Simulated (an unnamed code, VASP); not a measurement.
One calculation of Sb3P5, two programs

```xyz
8
Lattice="0.0000 5.2639 5.2639 5.2639 0.0000 5.2639 5.2639 5.2639 0.0000" Properties=species:S:1:pos:R:3 pbc="T T T"
Sb    5.2639    5.2639    5.2639
Sb    2.6320    2.6320    2.6320
Sb    0.0000    0.0000    0.0000
P     7.8959    7.8959    7.8959
P     6.6931    9.0986    6.6931
P     9.0986    9.0986    9.0986
P     9.0986    6.6931    6.6931
P     6.6931    6.6931    9.0986
```

Alike in both runs: functional PBE; k mesh 6 × 6 × 6; occupations gaussian, width 0.1 eV; no spin polarisation.

The unnamed code relaxed the structure, and its values are those at the end. VASP's run is a single point on that final structure, the one shown.

|  | VASP | unnamed code |
| --- | --- | --- |
| version | VASP 6.6.1 | unnamed code |
| potentials or method | VASP PAW PBE potentials, release 64 (Sb, P) | scalar-relativistic, plane waves, PAW |
| plane-wave cutoff (eV) | 520 | 420 |
| valence electrons in the cell | 40 | 70 |

The unnamed code gave:

* gap on the k mesh at the Fermi level (eV): none
* pressure (GPa): 0.0
* rms of the force components (eV/Å): 0.005

**Question.** Estimate VASP's values.

**Answer.** gap on the k mesh at the Fermi level (eV): none; pressure (GPa): 0.0; rms of the force components (eV/Å): 0.035.

A gap of «none» marks a metal or a gap that the smearing closes. With one functional, cell and mesh, what is left measures potentials, basis and numerics. VASP's potentials hold 40 valence electrons a cell and the unnamed code's 70, so a difference there can come from the potentials and not from the codes.

Spin-orbit coupling is off throughout.

Cost of the runs:

- unnamed code: 59 s of wall time on 1 thread of an Intel Xeon Platinum 8259CL (Skylake/Cascade Lake), started by `dft run input.yaml --threads 1 --pin off --max-ram 2560MiB --backend cpu --events-out ev --progress --plain --runs-dir out`.

Each run was timed once on a shared host, so it is rough. The unnamed code's time covers its whole relaxation, of 3 steps. The unnamed code was a development build. These times show the scale of the cost.
